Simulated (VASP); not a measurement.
# AlGa3As4 (P-43m) in VASP: single point with PBE

Aim: the single point of AlGa3As4 with PBE.

Program: VASP 6.6.1. These are calculated values, not measurements. Logs are shortened: lines on timing, memory, paths and dates and some standing lists are left out, and cuts for length are marked.

### Step 1. The cell of the first run

The structure is cubic, space group P-43m (No. 215). The conventional cell has a = 5.740 Å, b = 5.740 Å, c = 5.740 Å, α = 90.00°, β = 90.00°, γ = 90.00°. Al (site symmetry -43m) has 4 As at 2.48 Å within 3.3 Å. Within 3.3 Å of Ga (site symmetry -42m) lie 4 As at 2.49 Å. As (site symmetry 3m) has 1 Al at 2.48 Å and 3 Ga at 2.49 Å within 3.3 Å.

### Step 2. Single point, PBE

The input, POSCAR:

```
AlGa3As4
1.0
    5.7404116000      0.0000000000      0.0000000000
    0.0000000000      5.7404116000      0.0000000000
    0.0000000000      0.0000000000      5.7404116000
Al Ga As
1 3 4
Direct
    0.5000000000      0.5000000000      0.5000000000
    0.5000000000      0.0000000000      0.0000000000
    0.0000000000      0.0000000000      0.5000000000
    0.0000000000      0.5000000000      0.0000000000
    0.7493160000      0.2506840000      0.7493160000
    0.7493160000      0.7493160000      0.2506840000
    0.2506840000      0.2506840000      0.2506840000
    0.2506840000      0.7493160000      0.7493160000
```

The input, INCAR.step1:

```
PREC = Accurate
ENCUT = 520
EDIFF = 1E-6
ISMEAR = 0
SIGMA = 0.02
LREAL = F
LASPH = T
NELM = 60
ALGO = Normal
ISIF = 2
LWAVE = F
LCHARG = T
GGA = PE
NBANDS = 41
```

The input, KPOINTS.step1:

```
regular mesh
0
Gamma
  6 6 6
```

The input, INCAR.step2:

```
PREC = Accurate
ENCUT = 520
EDIFF = 1E-6
ISMEAR = -5
SIGMA = 0.02
LREAL = F
LASPH = T
NELM = 60
ALGO = Normal
ISIF = 2
LWAVE = F
LCHARG = F
GGA = PE
LORBIT = 10
NEDOS = 2001
ICHARG = 11
```

The input, KPOINTS.step2:

```
regular mesh
0
Gamma
  9 9 9
```

Potentials or basis: VASP PAW PBE potentials, release 64 (Al, Ga_d, As).

The run is started by

```bash
cat potpaw_PBE.64/Al/POTCAR potpaw_PBE.64/Ga_d/POTCAR potpaw_PBE.64/As/POTCAR > POTCAR
cp INCAR.step1 INCAR
cp KPOINTS.step1 KPOINTS
mpirun -np 1 vasp_std > vasp.out
cp INCAR.step2 INCAR
cp KPOINTS.step2 KPOINTS
mpirun -np 1 vasp_std > vasp.out
```

OUTCAR:

```text
PREC = Accurate
   ENCUT = 520
   EDIFF = 1E-6
   ISMEAR = -5
   LREAL = F
   LASPH = T
   NELM = 60
   ISIF = 2
   GGA = PE
   LORBIT = 10
   ICHARG = 11

 ion  position               nearest neighbor table
   1  0.500  0.500  0.500-   5 2.48   6 2.48   7 2.48   8 2.48
   2  0.500  0.000  0.000-   5 2.49   6 2.49   7 2.49   8 2.49
   3  0.000  0.000  0.500-   5 2.49   6 2.49   7 2.49   8 2.49
   4  0.000  0.500  0.000-   5 2.49   6 2.49   7 2.49   8 2.49
   5  0.749  0.251  0.749-   1 2.48   2 2.49   3 2.49   4 2.49
   6  0.749  0.749  0.251-   1 2.48   2 2.49   3 2.49   4 2.49
   7  0.251  0.251  0.251-   1 2.48   2 2.49   3 2.49   4 2.49
   8  0.251  0.749  0.749-   1 2.48   2 2.49   3 2.49   4 2.49

  LATTYP: Found a simple cubic cell.
 ALAT       =     5.7404116000

  Lattice vectors:

 A1 = (   5.7404116000,   0.0000000000,   0.0000000000)
 A2 = (   0.0000000000,   5.7404116000,   0.0000000000)
 A3 = (   0.0000000000,   0.0000000000,   5.7404116000)

Analysis of symmetry for initial positions (statically):
=====================================================================
 Subroutine PRICEL returns:
 Original cell was already a primitive cell.

 Routine SETGRP: Setting up the symmetry group for a
 simple cubic supercell.

 Subroutine GETGRP returns: Found 24 space group operations
 (whereof 24 operations were pure point group operations)
 out of a pool of 48 trial point group operations.

The static configuration has the point symmetry T_d .

Analysis of symmetry for dynamics (positions and initial velocities):
=====================================================================
 Subroutine PRICEL returns:
 Original cell was already a primitive cell.

 Routine SETGRP: Setting up the symmetry group for a
 simple cubic supercell.

 Subroutine GETGRP returns: Found 24 space group operations
 (whereof 24 operations were pure point group operations)
 out of a pool of 48 trial point group operations.

The dynamic configuration has the point symmetry T_d .

 Subroutine INISYM returns: Found 24 space group operations
 (whereof 24 operations are pure point group operations),
 and found     1 'primitive' translations

----------------------------------------------------------------------------------------

                                     Primitive cell

  volume of cell :     189.1599

  direct lattice vectors                    reciprocal lattice vectors
     5.740411600  0.000000000  0.000000000     0.174203536  0.000000000  0.000000000
     0.000000000  5.740411600  0.000000000     0.000000000  0.174203536  0.000000000
     0.000000000  0.000000000  5.740411600     0.000000000  0.000000000  0.174203536

  length of vectors
     5.740411600  5.740411600  5.740411600     0.174203536  0.174203536  0.174203536

  position of ions in fractional coordinates (direct lattice)
     0.500000000  0.500000000  0.500000000
     0.500000000  0.000000000  0.000000000
     0.000000000  0.000000000  0.500000000
     0.000000000  0.500000000  0.000000000
     0.749316000  0.250684000  0.749316000
     0.749316000  0.749316000  0.250684000
     0.250684000  0.250684000  0.250684000
     0.250684000  0.749316000  0.749316000

  ion indices of the primitive-cell ions
   primitive index   ion index
                 1           1
                 2           2
                 3           3
                 4           4
                 5           5
                 6           6
                 7           7
                 8           8

----------------------------------------------------------------------------------------

 KPOINTS: regular mesh

Automatic generation of k-mesh.
 Grid dimensions read from file:
 generate k-points for:    9    9    9

 Generating k-lattice:

  Cartesian coordinates                     Fractional coordinates (reciprocal lattice)
     0.019355948  0.000000000  0.000000000     0.111111111  0.000000000  0.000000000
     0.000000000  0.019355948  0.000000000     0.000000000  0.111111111  0.000000000
     0.000000000  0.000000000  0.019355948     0.000000000  0.000000000  0.111111111

  Length of vectors
     0.019355948  0.019355948  0.019355948

  Shift w.r.t. Gamma in fractional coordinates (k-lattice)
     0.000000000  0.000000000  0.000000000

 TETIRR: Found    353 inequivalent tetrahedra from     4374

 Subroutine IBZKPT returns following result:
 ===========================================

 Found     35 irreducible k-points:

 Following reciprocal coordinates:
            Coordinates               Weight
  0.000000  0.000000  0.000000      1.000000
  0.111111  0.000000  0.000000      6.000000
  0.222222  0.000000  0.000000      6.000000
  0.333333  0.000000  0.000000      6.000000
  0.444444  0.000000  0.000000      6.000000
  0.111111  0.111111  0.000000     12.000000
[... 16 lines left out ...]
  0.333333  0.333333  0.111111     24.000000
  0.444444  0.333333  0.111111     48.000000
 [... further k-points ...]
   k-points           NKPTS =     35   k-points in BZ     NKDIM =     35   number of bands    NBANDS=     37
   number of dos      NEDOS =   2001   number of ions     NIONS =      8
   total plane-waves  NPLWV = 110592
   dimension x,y,z NGX =    48 NGY =   48 NGZ =   48
   dimension x,y,z NGXF=    96 NGYF=   96 NGZF=   96
   ions per type =               1   3   4
   NGX,Y,Z   is equivalent  to a cutoff of  13.90, 13.90, 13.90 a.u.
   NGXF,Y,Z  is equivalent  to a cutoff of  27.80, 27.80, 27.80 a.u.
 SYSTEM =  unknown system
   PREC   = accura    normal or accurate (medium, high low for compatibility)
   ISTART =      0    job   : 0-new  1-cont  2-samecut
   ICHARG =     11    charge: 1-file 2-atom 10-const
   ISPIN  =      1    spin polarized calculation?
   LNONCOLLINEAR =      F non collinear calculations
   LSORBIT =      F    spin-orbit coupling
   LASPH  =      T    aspherical Exc in radial PAW
   ENCUT  =  520.0 eV  38.22 Ry    6.18 a.u.  10.67 10.67 10.67*2*pi/ulx,y,z
   NELM   =     60;   NELMIN=  2; NELMDL=  0     # of ELM steps
   EDIFF  = 0.1E-05   stopping-criterion for ELM
   LREAL  =      F    real-space projection
   EDIFFG = 0.1E-04   stopping-criterion for IOM
   NSW    =      0    number of steps for IOM
   IBRION =     -1    ionic relax: 0-MD 1-quasi-New 2-CG
   NFREE  =      0    steps in history (QN), initial steepest desc. (CG)
   ISIF   =      2    stress and relaxation
   ISYM   =      2    0-nonsym 1-usesym 2-fastsym
   POTIM  = 0.5000    time-step for ionic-motion
   TEBEG  =    0.0;   TEEND  =   0.0 temperature during run
   PSTRESS=    0.0 pullay stress
   NELECT =      62.0000    total number of electrons
   NUPDOWN=      -1.0000    fix difference up-down
   EMIN   =  10.00;   EMAX   =-10.00  energy-range for DOS
   EFERMI =   0.00;   METHOD = LEGACY
   ISMEAR =    -5;   SIGMA  =   0.02  broadening in eV -4-tet -1-fermi 0-gaus
   EFERMI_NEDOS =   21; number of points for ismear=-14 and -15
   IALGO  =     38    algorithm
   IMIX   =      4    mixing-type and parameters
     AMIX     =   0.40;   BMIX     =  1.00
     AMIX_MAG =   1.60;   BMIX_MAG =  1.00
  volume/ion in A,a.u.               =      23.64       159.56
  Fermi-wavevector in a.u.,A,eV,Ry     =   1.128745  2.133018 17.334699  1.274064
  Thomas-Fermi vector in A             =   2.265436
   LORBIT       =     10    0 simple, 1 ext, 2 COOP (PROOUT), +10 PAW based schemes
   GGA     = PE    functional components
   LHFCALC =     F    Hartree Fock is set to
   AEXX    =    0.0000 exact exchange contribution
   IVDW    =     0    specifies the selected vdW correction
   LEPSILON=     F    determine dielectric tensor
   LRPA    =     F    only Hartree local field effects (RPA)
 non-spin polarized calculation
 Fermi weights with tetrahedron method with Bloechl corrections
  energy-cutoff  :      520.00
  volume of cell :      189.16
 maximum number of plane-waves:      5125
 NGX is ok and might be reduce to    48

 number of electron      62.0000051 magnetization

 Free energy of the ion-electron system (eV)
  ---------------------------------------------------
  ext. energy  EPLUGINS =         0.00000000
  ---------------------------------------------------
  free energy    TOTEN  =       -34.19041864 eV

  energy without entropy =      -34.19041864  energy(sigma->0) =      -34.19041864

 E-fermi :   3.5117     XC(G=0):  -9.2587

 val. band max:        3.5048208248   @ k =   0.0000   0.0000   0.0000
 cond. band min:       4.0490585150   @ k =   0.0000   0.0000   0.0000
 fundamental gap:      0.5442376902
 Fermi energy:         3.5116991504

 k-point     1 :       0.0000    0.0000    0.0000
  band No.  band energies     occupation
      1     -11.1863      2.00000
      2     -11.1863      2.00000
      3     -11.1863      2.00000
      4     -11.1077      2.00000
      5     -11.1077      2.00000
      6     -11.1077      2.00000
[... 29 lines left out ...]
     36       5.0921      0.00000
     37       5.0921      0.00000

 k-point     2 :       0.1111    0.0000    0.0000
  band No.  band energies     occupation
      1     -11.1854      2.00000
      2     -11.1854      2.00000
      3     -11.1851      2.00000
      4     -11.1099      2.00000
      5     -11.1075      2.00000
      6     -11.1075      2.00000
[... 29 lines left out ...]
     36       5.3213      0.00000
     37       5.3366      0.00000
[... 838 lines left out ...]
     36       7.7212      0.00000
     37       7.8380      0.00000

 k-point    24 :       0.4444    0.3333    0.1111
  band No.  band energies     occupation
      1     -11.1830      2.00000
      2     -11.1674      2.00000
      3     -11.1607      2.00000
      4     -11.1440      2.00000
      5     -11.1043      2.00000
      6     -11.1030      2.00000
[... 29 lines left out ...]
     36       7.5971      0.00000
     37       7.8264      0.00000

 [... further k-points ...]

------------------------ aborting loop because EDIFF is reached ----------------------------------------

  FORCE on cell =-STRESS in cart. coord.  units (eV):
  Direction    XX          YY          ZZ          XY          YZ          ZX
  --------------------------------------------------------------------------------------
  -------------------------------------------------------------------------------------
  Total        0.0794953      0.0794953      0.0794953      0.0000000      0.0000000     -0.0000000
  in kB        0.6733222      0.6733222      0.6733222      0.0000000      0.0000000     -0.0000000
  external PRESSURE =       0.6733222 kB  Pullay stress =       0.0000000 kB

 VOLUME and BASIS-vectors are now :
 -----------------------------------------------------------------------------
  energy-cutoff  :      520.00
  volume of cell :      189.16
      direct lattice vectors                 reciprocal lattice vectors
     5.740411600  0.000000000  0.000000000     0.174203536  0.000000000  0.000000000
     0.000000000  5.740411600  0.000000000     0.000000000  0.174203536  0.000000000
     0.000000000  0.000000000  5.740411600     0.000000000  0.000000000  0.174203536

 POSITION                                       TOTAL-FORCE (eV/Angst)
 -----------------------------------------------------------------------------------
      2.87021      2.87021      2.87021        -0.000000     -0.000000     -0.000000
      2.87021      0.00000      0.00000        -0.000000      0.000000      0.000000
      0.00000      0.00000      2.87021        -0.000000     -0.000000      0.000000
      0.00000      2.87021      0.00000        -0.000000      0.000000      0.000000
      4.30138      1.43903      4.30138        -0.001207      0.001207     -0.001207
      4.30138      4.30138      1.43903        -0.001207     -0.001207      0.001207
      1.43903      1.43903      1.43903         0.001207      0.001207      0.001207
      1.43903      4.30138      4.30138         0.001207     -0.001207     -0.001207
 -----------------------------------------------------------------------------------
    total drift:                               -0.000000     -0.000000      0.000000

  FREE ENERGIE OF THE ION-ELECTRON SYSTEM (eV)
  ---------------------------------------------------
  free  energy   TOTEN  =       -34.1904186405 eV

  energy  without entropy=      -34.1904186405  energy(sigma->0) =      -34.19041864

 total charge

# of ion       s       p       d       tot
------------------------------------------
    1        0.408   0.360   0.000   0.768
    2        0.881   0.752   9.986  11.620
    3        0.881   0.752   9.986  11.620
    4        0.881   0.752   9.986  11.620
    5        1.209   1.587   0.027   2.823
    6        1.209   1.587   0.027   2.823
    7        1.209   1.587   0.027   2.823
    8        1.209   1.587   0.027   2.823
--------------------------------------------------
tot          7.887   8.964  30.066  46.918
```

Run time: 10 min. Hardware: 1 thread of Intel Xeon 8259CL, shared host; peak memory 0.43 GiB.

Results:

```yaml
Valence_electrons_inside_the_program's_atomic_spheres: Al 0.77; Ga 11.62; As 2.82
```

Levels at points of the mesh, in eV from the valence-band top:
```csv
k point,band 28,band 29,band 30,band 31,band 32,band 33,band 34,band 35
"(0.00, 0.00, 0.00)",-2.40,0.00,0.00,0.00,0.54,1.56,1.56,1.56
```
